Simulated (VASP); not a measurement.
# Sb7S (F-43m) in VASP: single point with PBE

Aim: the single point of Sb7S with PBE.

Program: VASP 6.6.1. These are calculated values, not measurements. Logs are shortened: lines on timing, memory, paths and dates and some standing lists are left out, and cuts for length are marked.

**1. The cell of the first run**

It takes space group F-43m (No. 216, cubic). Conventional cell: a = 10.014 Å, b = 10.014 Å, c = 10.014 Å, α = 90.00°, β = 90.00°, γ = 90.00°. Within 3.7 Å of Sb (site symmetry 2mm) lie 1 S at 2.79 Å and 6 Sb at 3.13 to 3.55 Å. Sb (site symmetry -43m) has 12 Sb at 3.55 Å and 4 S at 4.34 Å within 4.7 Å. S (site symmetry -43m) has 6 Sb at 2.79 Å within 3.7 Å.

The cell was generated, and may not be a known phase.

**2. Single point, PBE**

Input file INCAR:

```
  ALGO = Normal
  EDIFF = 1E-6
  ENCUT = 500
  GGA = PE
  GGA_COMPAT = F
  ISIF = 2
  ISMEAR = 0
  LASPH = T
  LCHARG = F
  LREAL = F
  LWAVE = F
  NBANDS = 30
  NELM = 120
  PREC = Accurate
  SIGMA = 0.2
```

Input file KPOINTS:

```
k-points
0
Gamma
  3 3 3
```

Input file POSCAR:

```
Sb7S
1.0
    0.0000000000      5.0069494464      5.0069494464
    5.0069494464      0.0000000000      5.0069494464
    5.0069494464      5.0069494464      0.0000000000
Sb S
7 1
Direct
    0.4710988896      1.0289011104      1.0289011104
    1.0289011104      0.4710988896      0.4710988896
    1.0289011104      0.4710988896      1.0289011104
    0.4710988896      1.0289011104      0.4710988896
    1.0289011104      1.0289011104      0.4710988896
    0.4710988896      0.4710988896      1.0289011104
    0.0000000000      0.0000000000      0.0000000000
    0.7500000000      0.7500000000      0.7500000000
```

Potentials or basis: VASP PAW PBE potentials, release 64 (Sb, S).

Run with:

```
cat potpaw_PBE.64/Sb/POTCAR potpaw_PBE.64/S/POTCAR > POTCAR
mpirun -np 1 vasp_std > vasp.out
```

OUTCAR:

```text
EDIFF = 1E-6
   ENCUT = 500
   GGA = PE
   ISIF = 2
   ISMEAR = 0
   LASPH = T
   LREAL = F
   NELM = 120
   PREC = Accurate

 ion  position               nearest neighbor table
   1  0.471  0.029  0.029-   8 2.79   4 3.13   5 3.13   6 3.13   3 3.13   7 3.55   7 3.55
   2  0.029  0.471  0.471-   8 2.79   4 3.13   5 3.13   6 3.13   3 3.13   7 3.55   7 3.55
   3  0.029  0.471  0.029-   8 2.79   2 3.13   5 3.13   6 3.13   1 3.13   7 3.55   7 3.55
   4  0.471  0.029  0.471-   8 2.79   2 3.13   5 3.13   6 3.13   1 3.13   7 3.55   7 3.55
   5  0.029  0.029  0.471-   8 2.79   2 3.13   3 3.13   4 3.13   1 3.13   7 3.55   7 3.55
   6  0.471  0.471  0.029-   8 2.79   2 3.13   3 3.13   4 3.13   1 3.13   7 3.55   7 3.55
   7  0.000  0.000  0.000-   5 3.55   5 3.55   6 3.55   6 3.55   4 3.55   3 3.55   2 3.55   3 3.55
                             1 3.55   1 3.55   4 3.55   2 3.55
   8  0.750  0.750  0.750-   1 2.79   2 2.79   3 2.79   4 2.79   5 2.79   6 2.79

  LATTYP: Found a face centered cubic cell.
 ALAT       =    10.0138988928

  Lattice vectors:

 A1 = (   0.0000000000,   5.0069494464,   5.0069494464)
 A2 = (   5.0069494464,   0.0000000000,   5.0069494464)
 A3 = (   5.0069494464,   5.0069494464,   0.0000000000)

Analysis of symmetry for initial positions (statically):
=====================================================================
 Subroutine PRICEL returns:
 Original cell was already a primitive cell.

 Routine SETGRP: Setting up the symmetry group for a
 face centered cubic supercell.

 Subroutine GETGRP returns: Found 24 space group operations
 (whereof 24 operations were pure point group operations)
 out of a pool of 48 trial point group operations.

The static configuration has the point symmetry T_d .

Analysis of symmetry for dynamics (positions and initial velocities):
=====================================================================
 Subroutine PRICEL returns:
 Original cell was already a primitive cell.

 Routine SETGRP: Setting up the symmetry group for a
 face centered cubic supercell.

 Subroutine GETGRP returns: Found 24 space group operations
 (whereof 24 operations were pure point group operations)
 out of a pool of 48 trial point group operations.

The dynamic configuration has the point symmetry T_d .

 Subroutine INISYM returns: Found 24 space group operations
 (whereof 24 operations are pure point group operations),
 and found     1 'primitive' translations

----------------------------------------------------------------------------------------

                                     Primitive cell

  volume of cell :     251.0439

  direct lattice vectors                    reciprocal lattice vectors
     0.000000000  5.006949446  5.006949446    -0.099861204  0.099861204  0.099861204
     5.006949446  0.000000000  5.006949446     0.099861204 -0.099861204  0.099861204
     5.006949446  5.006949446  0.000000000     0.099861204  0.099861204 -0.099861204

  length of vectors
     7.080895813  7.080895813  7.080895813     0.172964679  0.172964679  0.172964679

  position of ions in fractional coordinates (direct lattice)
     0.471098890  0.028901110  0.028901110
     0.028901110  0.471098890  0.471098890
     0.028901110  0.471098890  0.028901110
     0.471098890  0.028901110  0.471098890
     0.028901110  0.028901110  0.471098890
     0.471098890  0.471098890  0.028901110
     0.000000000  0.000000000  0.000000000
     0.750000000  0.750000000  0.750000000

  ion indices of the primitive-cell ions
   primitive index   ion index
                 1           1
                 2           2
                 3           3
                 4           4
                 5           5
                 6           6
                 7           7
                 8           8

----------------------------------------------------------------------------------------

 KPOINTS: k-points

Automatic generation of k-mesh.
 Grid dimensions read from file:
 generate k-points for:    3    3    3

 Generating k-lattice:

  Cartesian coordinates                     Fractional coordinates (reciprocal lattice)
    -0.033287068  0.033287068  0.033287068     0.333333333  0.000000000  0.000000000
     0.033287068 -0.033287068  0.033287068     0.000000000  0.333333333  0.000000000
     0.033287068  0.033287068 -0.033287068     0.000000000  0.000000000  0.333333333

  Length of vectors
     0.057654893  0.057654893  0.057654893

  Shift w.r.t. Gamma in fractional coordinates (k-lattice)
     0.000000000  0.000000000  0.000000000

 Subroutine IBZKPT returns following result:
 ===========================================

 Found      4 irreducible k-points:

 Following reciprocal coordinates:
            Coordinates               Weight
  0.000000  0.000000  0.000000      1.000000
  0.333333  0.000000  0.000000      8.000000
  0.333333  0.333333  0.000000      6.000000
 -0.333333  0.333333  0.000000     12.000000
   k-points           NKPTS =      4   k-points in BZ     NKDIM =      4   number of bands    NBANDS=     30
   number of dos      NEDOS =    301   number of ions     NIONS =      8
   total plane-waves  NPLWV = 157464
   dimension x,y,z NGX =    54 NGY =   54 NGZ =   54
   dimension x,y,z NGXF=   108 NGYF=  108 NGZF=  108
   ions per type =               7   1
   NGX,Y,Z   is equivalent  to a cutoff of  12.68, 12.68, 12.68 a.u.
   NGXF,Y,Z  is equivalent  to a cutoff of  25.36, 25.36, 25.36 a.u.
 SYSTEM =  unknown system
   PREC   = accura    normal or accurate (medium, high low for compatibility)
   ISTART =      0    job   : 0-new  1-cont  2-samecut
   ICHARG =      2    charge: 1-file 2-atom 10-const
   ISPIN  =      1    spin polarized calculation?
   LNONCOLLINEAR =      F non collinear calculations
   LSORBIT =      F    spin-orbit coupling
   LASPH  =      T    aspherical Exc in radial PAW
   ENCUT  =  500.0 eV  36.75 Ry    6.06 a.u.  12.91 12.91 12.91*2*pi/ulx,y,z
   NELM   =    120;   NELMIN=  2; NELMDL= -5     # of ELM steps
   EDIFF  = 0.1E-05   stopping-criterion for ELM
   LREAL  =      F    real-space projection
   EDIFFG = 0.1E-04   stopping-criterion for IOM
   NSW    =      0    number of steps for IOM
   IBRION =     -1    ionic relax: 0-MD 1-quasi-New 2-CG
   NFREE  =      0    steps in history (QN), initial steepest desc. (CG)
   ISIF   =      2    stress and relaxation
   ISYM   =      2    0-nonsym 1-usesym 2-fastsym
   POTIM  = 0.5000    time-step for ionic-motion
   TEBEG  =    0.0;   TEEND  =   0.0 temperature during run
   PSTRESS=    0.0 pullay stress
   NELECT =      41.0000    total number of electrons
   NUPDOWN=      -1.0000    fix difference up-down
   EMIN   =  10.00;   EMAX   =-10.00  energy-range for DOS
   EFERMI =   0.00;   METHOD = LEGACY
   ISMEAR =     0;   SIGMA  =   0.20  broadening in eV -4-tet -1-fermi 0-gaus
   EFERMI_NEDOS =   21; number of points for ismear=-14 and -15
   IALGO  =     38    algorithm
   IMIX   =      4    mixing-type and parameters
     AMIX     =   0.40;   BMIX     =  1.00
     AMIX_MAG =   1.60;   BMIX_MAG =  1.00
  volume/ion in A,a.u.               =      31.38       211.77
  Fermi-wavevector in a.u.,A,eV,Ry     =   0.894855  1.691032 10.895088  0.800766
  Thomas-Fermi vector in A             =   2.017114
   LORBIT       =      0    0 simple, 1 ext, 2 COOP (PROOUT), +10 PAW based schemes
   GGA     = PE    functional components
   LHFCALC =     F    Hartree Fock is set to
   AEXX    =    0.0000 exact exchange contribution
   IVDW    =     0    specifies the selected vdW correction
   LEPSILON=     F    determine dielectric tensor
   LRPA    =     F    only Hartree local field effects (RPA)
 non-spin polarized calculation
 Gauss-broadening in eV      SIGMA  =   0.20
  energy-cutoff  :      500.00
  volume of cell :      251.04
 maximum number of plane-waves:      6393
 NGX is ok and might be reduce to    54

 number of electron      41.0000000 magnetization

 Free energy of the ion-electron system (eV)
  ---------------------------------------------------
  ext. energy  EPLUGINS =         0.00000000
  ---------------------------------------------------
  free energy    TOTEN  =       -30.05003200 eV

  energy without entropy =      -29.92889127  energy(sigma->0) =      -29.98946163

 E-fermi :   5.9012     XC(G=0):  -9.1361

 val. band max:        5.6180624441   @ k =  -0.3333   0.3333   0.0000
 cond. band min:       5.9214034636   @ k =  -0.3333   0.3333   0.0000
 fundamental gap:      0.3033410195
 Fermi energy:         5.9012273018

 k-point     1 :       0.0000    0.0000    0.0000
  band No.  band energies     occupation
      1      -7.9256      2.00000
      2      -5.4787      2.00000
      3      -3.3323      2.00000
      4      -3.3323      2.00000
      5      -3.3323      2.00000
      6      -2.4969      2.00000
[... 22 lines left out ...]
     29       9.5075      0.00000
     30       9.5075      0.00000

 k-point     2 :       0.3333    0.0000    0.0000
  band No.  band energies     occupation
      1      -7.8267      2.00000
      2      -5.6596      2.00000
      3      -3.6264      2.00000
      4      -3.1751      2.00000
      5      -3.1751      2.00000
      6      -2.2763      2.00000
[... 22 lines left out ...]
     29       9.4320      0.00000
     30       9.4320      0.00000

 k-point     3 :       0.3333    0.3333    0.0000
  band No.  band energies     occupation
      1      -7.8063      2.00000
      2      -5.5338      2.00000
      3      -3.8969      2.00000
      4      -3.5253      2.00000
      5      -3.5253      2.00000
      6      -2.2997      2.00000
[... 22 lines left out ...]
     29       9.3900      0.00000
     30       9.4107      0.00000

 k-point     4 :      -0.3333    0.3333    0.0000
  band No.  band energies     occupation
      1      -7.7699      2.00000
      2      -5.5823      2.00000
      3      -4.1665      2.00000
      4      -3.4006      2.00000
      5      -3.3232      2.00000
      6      -2.1957      2.00000
[... 22 lines left out ...]
     29       8.7395      0.00000
     30       8.9659      0.00000

------------------------ aborting loop because EDIFF is reached ----------------------------------------

  FORCE on cell =-STRESS in cart. coord.  units (eV):
  Direction    XX          YY          ZZ          XY          YZ          ZX
  --------------------------------------------------------------------------------------
  -------------------------------------------------------------------------------------
  Total        0.0085799      0.0085799      0.0085799      0.0000000      0.0000000      0.0000000
  in kB        0.0547572      0.0547572      0.0547572      0.0000000      0.0000000      0.0000000
  external PRESSURE =       0.0547572 kB  Pullay stress =       0.0000000 kB

 VOLUME and BASIS-vectors are now :
 -----------------------------------------------------------------------------
  energy-cutoff  :      500.00
  volume of cell :      251.04
      direct lattice vectors                 reciprocal lattice vectors
     0.000000000  5.006949446  5.006949446    -0.099861204  0.099861204  0.099861204
     5.006949446  0.000000000  5.006949446     0.099861204 -0.099861204  0.099861204
     5.006949446  5.006949446  0.000000000     0.099861204  0.099861204 -0.099861204

 POSITION                                       TOTAL-FORCE (eV/Angst)
 -----------------------------------------------------------------------------------
      0.28941      2.50347      2.50347        -0.012488     -0.000000     -0.000000
      4.71754      2.50347      2.50347         0.012488     -0.000000     -0.000000
      2.50347      0.28941      2.50347        -0.000000     -0.012488     -0.000000
      2.50347      4.71754      2.50347        -0.000000      0.012488     -0.000000
      2.50347      2.50347      0.28941        -0.000000     -0.000000     -0.012488
      2.50347      2.50347      4.71754        -0.000000     -0.000000      0.012488
      0.00000      0.00000      0.00000        -0.000000     -0.000000     -0.000000
      7.51042      7.51042      7.51042        -0.000000     -0.000000     -0.000000
 -----------------------------------------------------------------------------------
    total drift:                                0.000000      0.000000      0.000000

  FREE ENERGIE OF THE ION-ELECTRON SYSTEM (eV)
  ---------------------------------------------------
  free  energy   TOTEN  =       -30.0500319977 eV

  energy  without entropy=      -29.9288912679  energy(sigma->0) =      -29.98946163
```

Run time: 84 s. Hardware: 1 thread of Intel Xeon (Emerald Rapids), shared host; peak memory 0.38 GiB.

What came out:

```yaml
Free_energy: -30.0500 eV
Pressure: 0.0 GPa
Largest_force: 0.012 eV/Å
Band_gap_on_the_k_mesh: zero (an odd number of electrons rules out a gap without spin polarisation)
```

Forces on the atoms (eV/Å):
```
Sb  -0.012  0.000  0.000
Sb   0.012  0.000  0.000
Sb   0.000 -0.012  0.000
Sb   0.000  0.012  0.000
Sb   0.000  0.000 -0.012
Sb   0.000  0.000  0.012
Sb   0.000  0.000  0.000
S    0.000  0.000  0.000
```

Caveat: the k points lie up to 0.36 Å⁻¹ apart, too coarse for converged energies and pressures of a metal; spin-orbit coupling is left out, which moves the levels of the heavy elements; an odd number of electrons without spin polarisation forces a metal; a magnetic or distorted state may lie lower.

The gap in the log of VASP goes by the Fermi energy; the results here count the filled bands.